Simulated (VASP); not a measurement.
Here is a VASP 6.6.1 calculation.

INCAR

```
PREC     = Accurate       # precision mode
ENCUT    = 520            # plane-wave cutoff, eV
EDIFF    = 1E-7           # SCF threshold, eV
ISMEAR   = -1             # smearing method
SIGMA    = 0.05           # smearing width, eV
LREAL    = Auto         
LASPH    = T              # aspherical terms in the spheres
NELM     = 150            # most SCF steps
ALGO     = Normal         # electronic algorithm
ISIF     = 2              # what is computed and relaxed
LWAVE    = F              # write WAVECAR
LCHARG   = F              # write CHGCAR
ISPIN    = 2              # spin polarisation
MAGMOM   = 0 0 0 0 0 0 0 0.143 0.143 0.143 0 0 0 0 0 0 0 0.143 0 0 0 0 0 0 0 0 0 0 0 0.143 0 0 0 0 0 0.143 0 0 0 0 0.143 # initial moments
LORBIT   = 11             # projections on sites
LMAXMIX  = 4              # l up to which the mixer works
GGA      = PS             # functional
NBANDS   = 185            # bands
NELECT   = 309.0        
ISYM     = 0
```

File KPOINTS:

```
Automatic mesh
0
Gamma
  1 1 1
  0.25 0.25 0.25
```

POSCAR

```
K8Ta8O25
1.0
    7.9708780000      0.0000000000      0.0000000000
    0.0000000000      7.9708780000      0.0000000000
    0.0000000000      0.0000000000      7.9708780000
K Ta O
8 8 25
Direct
    0.9981860000      0.0017480000      0.9994000000
    0.9879150000      0.9941620000      0.4982970000
    0.9983430000      0.5046740000      0.9986520000
    0.9887620000      0.5116710000      0.4992850000
    0.5082740000      0.0013230000      0.9993470000
    0.5178500000      0.9943560000      0.4987250000
    0.5085020000      0.5042910000      0.9985960000
    0.5187250000      0.5118940000      0.4997040000
    0.2520860000      0.2559370000      0.2432790000
    0.2545330000      0.2501410000      0.7548190000
    0.2540150000      0.7505010000      0.2495840000
    0.2525130000      0.7555190000      0.7484320000
    0.7517770000      0.2529810000      0.2493440000
    0.7548490000      0.2530140000      0.7484840000
    0.7539810000      0.7528150000      0.2477660000
    0.7525370000      0.7531820000      0.7501030000
    0.2534230000      0.2528970000      0.9990480000
    0.2521360000      0.1629710000      0.4963530000
    0.2532990000      0.7531000000      0.9990690000
    0.2535030000      0.7529240000      0.4990460000
    0.7533130000      0.2530880000      0.9991210000
    0.7534500000      0.2529850000      0.4990700000
    0.7534920000      0.7529620000      0.9990540000
    0.7532840000      0.7530840000      0.4991030000
    0.0060880000      0.2537720000      0.2523330000
    0.0058630000      0.2522430000      0.7454740000
    0.0033030000      0.7526090000      0.2496220000
    0.0029790000      0.7536700000      0.7481100000
    0.5009050000      0.2538480000      0.2528230000
    0.5006140000      0.2522920000      0.7457210000
    0.5037590000      0.7523630000      0.2498600000
    0.5035020000      0.7534540000      0.7487300000
    0.2541040000      0.9994220000      0.2275480000
    0.2536210000      0.0002130000      0.7681190000
    0.2530900000      0.5058230000      0.2298340000
    0.2526630000      0.5065810000      0.7706940000
    0.7534350000      0.0037110000      0.2483650000
    0.7532630000      0.0036140000      0.7497940000
    0.7534970000      0.5023960000      0.2484480000
    0.7532670000      0.5023710000      0.7497050000
    0.2544570000      0.3432210000      0.5017900000
```

Potentials or basis: VASP PAW PBE potentials, release 64 (K_sv, Ta_pv, O).

The run is started by

```bash
$ cat potpaw_PBE.64/K_sv/POTCAR potpaw_PBE.64/Ta_pv/POTCAR potpaw_PBE.64/O/POTCAR > POTCAR
$ mpirun -np 1 vasp_std > vasp.out
```

Problem. Predict the largest force.

Solution. 0.566 eV/Å.

Problem. Predict the site moments.

Solution. K +0.00; Ta +0.01, +0.02, +0.00 (each value once); O -0.03, -0.19, -0.01, -0.00, -0.12, -0.05 (each value once) μB.

Problem. Estimate the net moment.

Solution. -0.77 μB per cell.

Forces on the atoms (eV/Å):
```
K    0.070 -0.005  0.025
K    0.051 -0.005 -0.015
K    0.059  0.000 -0.022
K    0.041 -0.004  0.021
K   -0.061  0.003  0.020
K   -0.036  0.000 -0.020
K   -0.071  0.014 -0.024
K   -0.045 -0.001  0.013
Ta   0.021 -0.470 -0.075
Ta  -0.018  0.465  0.073
Ta  -0.011  0.509 -0.245
Ta   0.011 -0.507  0.251
Ta   0.038  0.012 -0.011
Ta  -0.041 -0.013  0.021
Ta  -0.018 -0.006 -0.014
Ta   0.021  0.003  0.024
O   -0.001  0.003  0.006
O    0.021 -0.181 -0.036
O    0.000 -0.002 -0.005
O   -0.003  0.000  0.004
O    0.000 -0.002 -0.011
O   -0.002 -0.001  0.006
O   -0.002  0.001  0.005
O    0.001 -0.002 -0.009
O   -0.119  0.016  0.022
O   -0.088 -0.016 -0.014
O   -0.134 -0.020  0.025
O   -0.127  0.029 -0.009
O    0.075  0.015  0.010
O    0.131 -0.015 -0.023
O    0.136 -0.029  0.007
O    0.116  0.021 -0.029
O   -0.016 -0.014  0.099
O   -0.014  0.011  0.020
O    0.015 -0.019 -0.018
O    0.018  0.024 -0.098
O   -0.004 -0.029 -0.003
O   -0.003 -0.013 -0.002
O    0.001  0.028  0.001
O    0.005  0.015  0.001
O   -0.016  0.183  0.031
```

Caveat: the cell carries a net charge on a neutralising background, which shifts energy and pressure; the PAW data sets were made with another functional, which shifts forces and pressure a little.

The PBEsol single point behind this (41 atoms in its input) took 17 min (wall time) on one MPI rank of Intel Xeon 6975P-C (Granite Rapids). The host was shared with other jobs, which can slow a run.
